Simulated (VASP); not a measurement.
A run of VASP 6.6.1:

Contents of INCAR:

```
ALGO = Normal
EDIFF = 1E-7
EDIFFG = -0.001
ENCUT = 500
GGA = PE
GGA_COMPAT = False
IBRION = 2
ISIF = 3
ISMEAR = 0
LASPH = True
LCHARG = False
LREAL = False
LWAVE = False
NELM = 120
NELMIN = 4
NSW = 80
PREC = Accurate
SIGMA = 0.1
```

File KPOINTS:

```
k-points
0
Gamma
  12 12 4
```

File POSCAR:

```
AlGa3Sb2
1.0
    4.1205230882      0.0000000000      0.0000000000
   -2.0602615441      3.5684776713      0.0000000000
    0.0000000000      0.0000000000      9.6288269835
Al Ga Sb
1 3 2
Direct
    0.3333333333      0.6666666667      0.5860217933
    0.6666666667      0.3333333333      0.4208167395
    0.6666666667      0.3333333333      0.0837463965
    0.3333333333      0.6666666667      0.9190794931
    0.0000000000      0.0000000000      0.7401155593
    0.0000000000      0.0000000000      0.2502200282
```

Potentials or basis: VASP PAW PBE potentials, release 64 (Al, Ga_d, Sb).

Run with:

```console
$ cat potpaw_PBE.64/Al/POTCAR potpaw_PBE.64/Ga_d/POTCAR potpaw_PBE.64/Sb/POTCAR > POTCAR
$ mpirun -np 1 vasp_std > vasp.out
```

Hardware: 1 thread of Intel(R) Xeon(R) Platinum 8559C (Emerald Rapids), on a shared host.

Problem. Estimate the wall time of this run.

Solution. Run time: 25 min on 1 thread of Intel(R) Xeon(R) Platinum 8559C (Emerald Rapids), on a shared host, peak memory 0.42 GiB. Counts: scf iterations 94, k points 69, ion steps 19.
